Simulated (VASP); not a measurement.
# GaN (F-43m) in VASP: a series of runs

Runs on GaN. Level: PBEsol. Tasks: elastic constants.

Program: VASP 6.6.1. These are calculated values, not measurements. Logs are shortened: lines on timing, memory, paths and dates and some standing lists are left out, and cuts for length are marked.

## 1. The cell of the first run

It takes space group F-43m (No. 216, cubic). The conventional cell has a = 4.447 Å, b = 4.447 Å, c = 4.447 Å, α = 90.00°, β = 90.00°, γ = 90.00°. Ga (site symmetry -43m) has 4 N at 1.93 Å within 2.6 Å. N (site symmetry -43m) has 4 Ga at 1.93 Å within 2.6 Å.

## 2. Elastic constants, PBEsol

The input, INCAR:

```
SYSTEM = GaN
  PREC = Accurate
  ENCUT = 600
  EDIFF = 1E-8
  ISMEAR = 0
  SIGMA = 0.01
  LREAL = .False.
  LASPH = .True.
  NELM = 100
  ALGO = Normal
  ISIF = 3
  LWAVE = .False.
  LCHARG = .False.
  GGA = PS
  IBRION = 6
  NFREE = 2
  POTIM = 0.015
  NSW = 1
```

The input, KPOINTS:

```
regular mesh
0
Gamma
  10 10 10
  0 0 0
```

The input, POSCAR:

```
GaN
1.0
    0.0000000000      2.2233497757      2.2233497757
    2.2233497757      0.0000000000      2.2233497757
    2.2233497757      2.2233497757      0.0000000000
Ga N
1 1
Direct
    0.0000000000      0.0000000000      0.0000000000
    0.2500000000      0.2500000000      0.2500000000
```

Potentials or basis: VASP PAW PBE potentials, release 64 (Ga_d, N).

The run is started by

```console
cat potpaw_PBE.64/Ga_d/POTCAR potpaw_PBE.64/N/POTCAR > POTCAR
mpirun -np 1 vasp_std > vasp.out
```

OUTCAR:

```text
SYSTEM = GaN
   PREC = Accurate
   ENCUT = 600
   EDIFF = 1E-8
   ISMEAR = 0
   LREAL = .False.
   LASPH = .True.
   NELM = 100
   ISIF = 3
   GGA = PS
   IBRION = 6
   NFREE = 2
   POTIM = 0.015
   NSW = 1

 ion  position               nearest neighbor table
   1  0.000  0.000  0.000-   2 1.93   2 1.93   2 1.93   2 1.93
   2  0.250  0.250  0.250-   1 1.93   1 1.93   1 1.93   1 1.93

  LATTYP: Found a face centered cubic cell.
 ALAT       =     4.4466995514

  Lattice vectors:

 A1 = (   0.0000000000,   2.2233497757,   2.2233497757)
 A2 = (   2.2233497757,   0.0000000000,   2.2233497757)
 A3 = (   2.2233497757,   2.2233497757,   0.0000000000)

Analysis of symmetry for initial positions (statically):
=====================================================================
 Subroutine PRICEL returns:
 Original cell was already a primitive cell.

 Routine SETGRP: Setting up the symmetry group for a
 face centered cubic supercell.

 Subroutine GETGRP returns: Found 24 space group operations
 (whereof 24 operations were pure point group operations)
 out of a pool of 48 trial point group operations.

The static configuration has the point symmetry T_d .

Analysis of symmetry for dynamics (positions and initial velocities):
=====================================================================
 Subroutine PRICEL returns:
 Original cell was already a primitive cell.

 Routine SETGRP: Setting up the symmetry group for a
 face centered cubic supercell.

 Subroutine GETGRP returns: Found 24 space group operations
 (whereof 24 operations were pure point group operations)
 out of a pool of 48 trial point group operations.

The dynamic configuration has the point symmetry T_d .

 Subroutine INISYM returns: Found 24 space group operations
 (whereof 24 operations are pure point group operations),
 and found     1 'primitive' translations

----------------------------------------------------------------------------------------

                                     Primitive cell

  volume of cell :      21.9813

  direct lattice vectors                    reciprocal lattice vectors
     0.000000000  2.223349776  2.223349776    -0.224885893  0.224885893  0.224885893
     2.223349776  0.000000000  2.223349776     0.224885893 -0.224885893  0.224885893
     2.223349776  2.223349776  0.000000000     0.224885893  0.224885893 -0.224885893

  length of vectors
     3.144291407  3.144291407  3.144291407     0.389513793  0.389513793  0.389513793

  position of ions in fractional coordinates (direct lattice)
     0.000000000  0.000000000  0.000000000
     0.250000000  0.250000000  0.250000000

  ion indices of the primitive-cell ions
   primitive index   ion index
                 1           1
                 2           2

----------------------------------------------------------------------------------------

 KPOINTS: regular mesh

Automatic generation of k-mesh.
 Grid dimensions read from file:
 generate k-points for:   10   10   10

 Generating k-lattice:

  Cartesian coordinates                     Fractional coordinates (reciprocal lattice)
    -0.022488589  0.022488589  0.022488589     0.100000000  0.000000000  0.000000000
[... 112 lines left out ...]

  FORCE on cell =-STRESS in cart. coord.  units (eV):
  Direction    XX          YY          ZZ          XY          YZ          ZX
  --------------------------------------------------------------------------------------
  -------------------------------------------------------------------------------------
  Total        0.9019794      0.9019794      0.9019794      0.0000000     -0.0000000      0.0000000
  in kB       65.7436514     65.7436514     65.7436514      0.0000000     -0.0000000      0.0000000
  external PRESSURE =      65.7436514 kB  Pullay stress =       0.0000000 kB
[... 89 lines left out ...]
  FREE ENERGIE OF THE ION-ELECTRON SYSTEM (eV)
  ---------------------------------------------------
  free  energy   TOTEN  =       -13.0905184596 eV

  energy  without entropy=      -13.0905184596  energy(sigma->0) =      -13.09051846

[... ionic steps 4 to 14 ...]

--------------------------------------- Ionic step       15  -------------------------------------------

 number of electron      18.0000000 magnetization

------------------------ aborting loop because EDIFF is reached ----------------------------------------
[... 67 lines left out ...]
--------------------------------------- Ionic step       17  -------------------------------------------

 number of electron      18.0000000 magnetization

 Free energy of the ion-electron system (eV)
  ---------------------------------------------------
  ext. energy  EPLUGINS =         0.00000000
  ---------------------------------------------------
  free energy    TOTEN  =       -13.10713636 eV

  energy without entropy =      -13.10713636  energy(sigma->0) =      -13.10713636

 E-fermi :   5.7452     XC(G=0): -12.1206

 val. band max:        5.6285793628   @ k =   0.0000   0.0000   0.0000
 cond. band min:       7.5417300266   @ k =   0.0000   0.0000   0.0000
 fundamental gap:      1.9131506638
 Fermi energy:         5.7451575043

 k-point     1 :       0.0000    0.0000    0.0000
  band No.  band energies     occupation
      1     -10.6908      2.00000
      2      -7.8541      2.00000
      3      -7.8475      2.00000
      4      -7.8419      2.00000
      5      -7.4792      2.00000
      6      -7.4791      2.00000
      7       5.5703      2.00000
      8       5.6009      2.00000
      9       5.6286      2.00000
     10       7.5417      0.00000
     11      16.0327      0.00000
     12      16.0548      0.00000
     13      16.0794      0.00000
[... 354 lines left out ...]
  band No.  band energies     occupation
      1      -9.5412      2.00000
      2      -7.7123      2.00000
      3      -7.5913      2.00000
      4      -7.5889      2.00000
      5      -7.4102      2.00000
      6      -6.6142      2.00000
      7       0.4354      2.00000
      8       2.9862      2.00000
      9       3.3058      2.00000
     10      10.0049      0.00000
     11      12.9666      0.00000
     12      16.4928      0.00000
     13      18.7487      0.00000

 [... further k-points ...]

------------------------ aborting loop because EDIFF is reached ----------------------------------------

  FORCE on cell =-STRESS in cart. coord.  units (eV):
  Direction    XX          YY          ZZ          XY          YZ          ZX
  --------------------------------------------------------------------------------------
  -------------------------------------------------------------------------------------
  Total        0.9012734      0.9063231      0.9063231      0.0000000      0.1523395      0.0000000
  in kB       65.6921916     66.0602602     66.0602602      0.0000000     11.1037553      0.0000000
  external PRESSURE =      65.9375706 kB  Pullay stress =       0.0000000 kB
[... 17 lines left out ...]
  FREE ENERGIE OF THE ION-ELECTRON SYSTEM (eV)
  ---------------------------------------------------
  free  energy   TOTEN  =       -13.1071363587 eV

  energy  without entropy=      -13.1071363587  energy(sigma->0) =      -13.10713636

 INTERNAL STRAIN TENSORS FROM STRAINED CELLS
 ============================================

 INTERNAL STRAIN TENSOR FOR ION    1 for displacements in x,y,z  (eV/Angst):
          X           Y           Z          XY          YZ          ZX
  --------------------------------------------------------------------------------
  x     0.00000    -0.00000    -0.00000     0.00000    10.15436     0.00000
  y    -0.00000    -0.00000    -0.00000     0.00000     0.00000    10.15574
  z    -0.00000    -0.00000    -0.00000    10.15265     0.00000     0.00000

 INTERNAL STRAIN TENSORS FROM DISPLACED ATOMS
 ============================================

 INTERNAL STRAIN TENSOR FOR ION    1 for displacements in x,y,z  (eV/Angst):
          X           Y           Z          XY          YZ          ZX
  --------------------------------------------------------------------------------
  x     0.00000     0.00000     0.00000     0.00000    10.15316     0.00000
  y     0.00000     0.00000     0.00000     0.00000     0.00000    10.15316
  z     0.00000     0.00000     0.00000    10.15316     0.00000     0.00000

 INTERNAL STRAIN TENSOR FOR ION    2 for displacements in x,y,z  (eV/Angst):
          X           Y           Z          XY          YZ          ZX
  --------------------------------------------------------------------------------
  x     0.00000    -0.00000    -0.00000     0.00000   -10.15464     0.00000
  y     0.00000     0.00000     0.00000     0.00000     0.00000   -10.15464
  z    -0.00000    -0.00000     0.00000   -10.15464     0.00000     0.00000

 Eigenvectors and eigenvalues of the dynamical matrix
 ----------------------------------------------------

   1 f  =   16.816877 THz   105.663558 2PiTHz  560.950652 cm-1    69.548986 meV
             X         Y         Z           dx          dy          dz
      0.000000  0.000000  0.000000     0.000000    0.000000   -0.408965
      1.111675  1.111675  1.111675     0.000000    0.000000    0.912550
[... 21 lines left out ...]
   6 f/i=    0.000541 THz     0.003401 2PiTHz    0.018057 cm-1     0.002239 meV
             X         Y         Z           dx          dy          dz
      0.000000  0.000000  0.000000    -0.058180    0.491216   -0.766857
      1.111675  1.111675  1.111675    -0.026074    0.220141   -0.343672

--------------------------------------------------------------------------------------------------------

 ELASTIC MODULI CONTR FROM IONIC RELAXATION (kBar)
 Direction    XX          YY          ZZ          XY          YZ          ZX
 --------------------------------------------------------------------------------
 XX          -0.0000     -0.0000     -0.0000     -0.0000     -0.0000      0.0000
 YY          -0.0000     -0.0000     -0.0000     -0.0000     -0.0000     -0.0000
 ZZ          -0.0000     -0.0000     -0.0000     -0.0000     -0.0000      0.0000
 XY          -0.0000     -0.0000     -0.0000   -556.9593      0.0000      0.0000
 YZ          -0.0000     -0.0000     -0.0000      0.0000   -556.9593      0.0000
 ZX           0.0000     -0.0000      0.0000      0.0000      0.0000   -556.9593
 --------------------------------------------------------------------------------

 TOTAL ELASTIC MODULI (kBar)
 Direction    XX          YY          ZZ          XY          YZ          ZX
 --------------------------------------------------------------------------------
 XX        2891.0740   1692.5508   1692.5508     -0.0000     -0.0000      0.0000
 YY        1692.5508   2891.0740   1692.5508     -0.0000     -0.0000      0.0000
 ZZ        1692.5508   1692.5508   2891.0740     -0.0000     -0.0000      0.0000
 XY          -0.0000     -0.0000     -0.0000   1577.4623      0.0000      0.0000
 YZ          -0.0000     -0.0000     -0.0000      0.0000   1577.4623      0.0000
 ZX           0.0000      0.0000      0.0000      0.0000      0.0000   1577.4623
 --------------------------------------------------------------------------------
```

Wall time 8.9 min (1 thread of Intel Xeon Platinum 8488C (Sapphire Rapids), shared host); peak memory 0.32 GiB.

What came out:

| Item | Value |
| --- | --- |
| Elastic constants C11, C12, C44 | 296, 176, 158 GPa |
| Voigt bulk modulus | 216 GPa |
| Highest phonon frequency at Γ, LO-TO splitting left out | 561 cm⁻¹ |

Phonon frequencies in cm⁻¹ (negative: imaginary):
| q point | frequencies |
| --- | --- |
| (0.000, 0.000, 0.000) | 0 0 0 561 561 561 |

Elastic tensor in Voigt notation (GPa, in the Cartesian axes of the cell as first typed):
```
296 176 176   0   0   0
176 296 176   0   0   0
176 176 296   0   0   0
  0   0   0 158   0   0
  0   0   0   0 158   0
  0   0   0   0   0 158
```

Clamped-ion elastic tensor (GPa):
```
296 176 176   0   0   0
176 296 176   0   0   0
176 176 296   0   0   0
  0   0   0 213   0   0
  0   0   0   0 213   0
  0   0   0   0   0 213
```

Note on the elastic constants: the cell is under a pressure of 6.6 GPa, the mean of the first three numbers on the first "in kB" line of OUTCAR. By the convention of its IBRION = 6 tables, VASP leaves the pressure out of the nine constants of the upper-left block (C11, C12, …, C33). The slopes of stress against strain, which give the moduli and decide stability, include it. So 6.6 GPa was added to those nine, and the others, such as C44, are unchanged. That makes C11 296 GPa in place of 289, and the Voigt bulk modulus 216 GPa in place of 209. The table in the OUTCAR excerpt is as VASP printed it.

Caveat: the cell is under stress, which shifts elastic constants; the PAW data sets were made with another functional, which shifts forces and pressure a little.

## 3. Elastic constants, PBEsol

This run uses another cell than the first one, of 11.15 Å³/atom, 1.014 times its volume.

The input, INCAR:

```
SYSTEM = GaN
PREC     = Accurate       ! precision mode
ENCUT    = 600            ! plane-wave cutoff, eV
EDIFF    = 1E-8           ! SCF threshold, eV
ISMEAR   = 0              ! smearing method
SIGMA    = 0.01           ! smearing width, eV
LREAL    = .FALSE.        ! projectors in reciprocal space
LASPH    = .TRUE.         ! aspherical terms in the spheres
NELM     = 100            ! most SCF steps
ALGO     = Normal         ! electronic algorithm
ISIF     = 3              ! what is computed and relaxed
LWAVE    = .FALSE.        ! write WAVECAR
LCHARG   = .FALSE.        ! write CHGCAR
GGA      = PS             ! functional
IBRION   = 6              ! ionic algorithm
NFREE    = 2            
POTIM    = 0.015          ! step
NSW      = 1              ! ionic steps
```

The input, KPOINTS:

```
Automatic mesh
0
G
  10 10 10
  0 0 0
```

The input, POSCAR:

```
GaN
1.0
    0.0000000000      2.2340049731      2.2340049731
    2.2340049731      0.0000000000      2.2340049731
    2.2340049731      2.2340049731      0.0000000000
Ga N
1 1
Direct
    0.0000000000      0.0000000000      0.0000000000
    0.2500000000      0.2500000000      0.2500000000
```

Potentials or basis: VASP PAW PBE potentials, release 64 (Ga_d, N).

The run is started by

```console
cat potpaw_PBE.64/Ga_d/POTCAR potpaw_PBE.64/N/POTCAR > POTCAR
mpirun -np 1 vasp_std > vasp.out
```

Wall time 9.4 min (1 thread of Intel Xeon Platinum 8488C (Sapphire Rapids), shared host); peak memory 0.32 GiB.

It converged, with:

- Elastic constants C11, C12, C44: 284, 163, 156 GPa
- Voigt bulk modulus: 203 GPa
- Highest phonon frequency at Γ, LO-TO splitting left out: 549 cm⁻¹

Phonon frequencies in cm⁻¹ (negative: imaginary):
```tsv
q point	frequencies
(0.000, 0.000, 0.000)	0 0 0 549 549 549
```

Elastic tensor in Voigt notation (GPa, in the Cartesian axes of the cell as first typed):
```
284 163 163   0   0   0
163 284 163   0   0   0
163 163 284   0   0   0
  0   0   0 156   0   0
  0   0   0   0 156   0
  0   0   0   0   0 156
```

Clamped-ion elastic tensor (GPa):
```
284 163 163   0   0   0
163 284 163   0   0   0
163 163 284   0   0   0
  0   0   0 204   0   0
  0   0   0   0 204   0
  0   0   0   0   0 204
```

Note on the elastic constants: here the cell is under a pressure of 3.6 GPa, so 3.6 GPa was added to the nine constants of the upper-left block (C11, C12, …, C33). That makes C11 284 GPa in place of 281, and the Voigt bulk modulus 203 GPa in place of 200.

Caveat: the cell is under stress, which shifts elastic constants; the PAW data sets were made with another functional, which shifts forces and pressure a little.
